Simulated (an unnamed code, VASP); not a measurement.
## One calculation of ZnCd2Se3, two programs

File INCAR:

```
SYSTEM = ZnCd2Se3
ALGO = Normal
EDIFF = 1E-6
EDIFFG = -0.04
ENCUT = 600
GGA = PE
IBRION = 2
ISIF = 3
ISMEAR = 0
LASPH = .TRUE.
LCHARG = .FALSE.
LREAL = .FALSE.
LWAVE = .FALSE.
NELM = 60
NSW = 90
PREC = Accurate
SIGMA = 0.1
```

KPOINTS

```
k-points
0
G
  4 4 2
  0 0 0
```

The input POSCAR:

```
ZnCd2Se3
1.0
    4.0752600000      0.0000000000      0.0000000000
    0.0000000000      4.0752600000      0.0000000000
    0.0000000000      0.0000000000      8.9781803900
Zn Cd Se
1 2 3
Direct
    0.0000000000      0.0000000000      0.0000000000
    0.0000000000      0.5000000000      0.7315000300
    0.5000000000      0.0000000000      0.2684999700
    0.0000000000      0.5000000000      0.3835000100
    0.5000000000      0.0000000000      0.6164999900
    0.5000000000      0.5000000000      0.0000000000
```

Input for the unnamed code:

```yaml
crystal:
  lattice:
    - [4.07526, 0.0, 0.0]
    - [0.0, 4.07526, 0.0]
    - [0.0, 0.0, 8.97818039]
  atoms:
    - { symbol: Zn, position: [0.0, 0.0, 0.0] }
    - { symbol: Cd, position: [0.0, 0.5, 0.73150003] }
    - { symbol: Cd, position: [0.5, 0.0, 0.26849997] }
    - { symbol: Se, position: [0.0, 0.5, 0.38350001] }
    - { symbol: Se, position: [0.5, 0.0, 0.61649999] }
    - { symbol: Se, position: [0.5, 0.5, 0.0] }
basis:
  ecutwfc: 420
kpoints:
  mp_grid: { grid: [4, 4, 2] }
hamiltonian:
  xc: pbe
scf:
  occupations: { method: gaussian, width: 0.1 }
  lower_state_search: "off"
output:
  forces: true
  stress: true
  eigenvalues: true
relax:
  adjacent_minimum: "off"
  f_tol: 0.04
  max_steps: 70
  cell: { stress_tol: 0.4 }
```

Change from the starting cell: species swapped into the Ti2CuSb3 type (P-4m2, No. 115).

Alike in both runs: task relaxation of cell and atoms; functional PBE; k mesh 4 × 4 × 2; occupations gaussian, width 0.1 eV; no spin polarisation.

|  | VASP | unnamed code |
| --- | --- | --- |
| version | VASP 6.6.1 | unnamed code |
| potentials or method | VASP PAW PBE potentials, release 64 (Zn, Cd, Se), cutoff 600 eV | scalar-relativistic, plane waves, PAW |
| valence electrons in the cell | 54 | 100 |

```tsv
	VASP	unnamed code	unnamed code less VASP
gap on the k mesh at the Fermi level, each at its own relaxed structure (eV)	none	none	-
relaxed volume (Å³/atom)	28.83	28.06	-0.766
relaxed cell length with the largest relative difference (Å)	11.775	11.500	-0.2756
```

A gap of «none» marks a metal or a gap that the smearing closes. VASP's potentials hold 54 valence electrons a cell and the unnamed code's 100, so a difference there can come from the potentials and not from the codes.

The k mesh is coarse, so the values compare programs but aren't converged. Noted on VASP's run: the volume moved by over 15 %.

Run times:

- unnamed code: 273 s of wall time on 1 thread of an Intel Xeon at 2.5 GHz (Skylake/Cascade Lake), started by `dft run input.yaml --threads 1 --pin off --max-ram 2560MiB --backend cpu --events-out ev --progress --plain --runs-dir out`.

Each run was timed once on a shared host, so it is rough. The unnamed code's time covers its whole relaxation, of 15 steps. The unnamed code was a development build. These times show the scale of the cost.
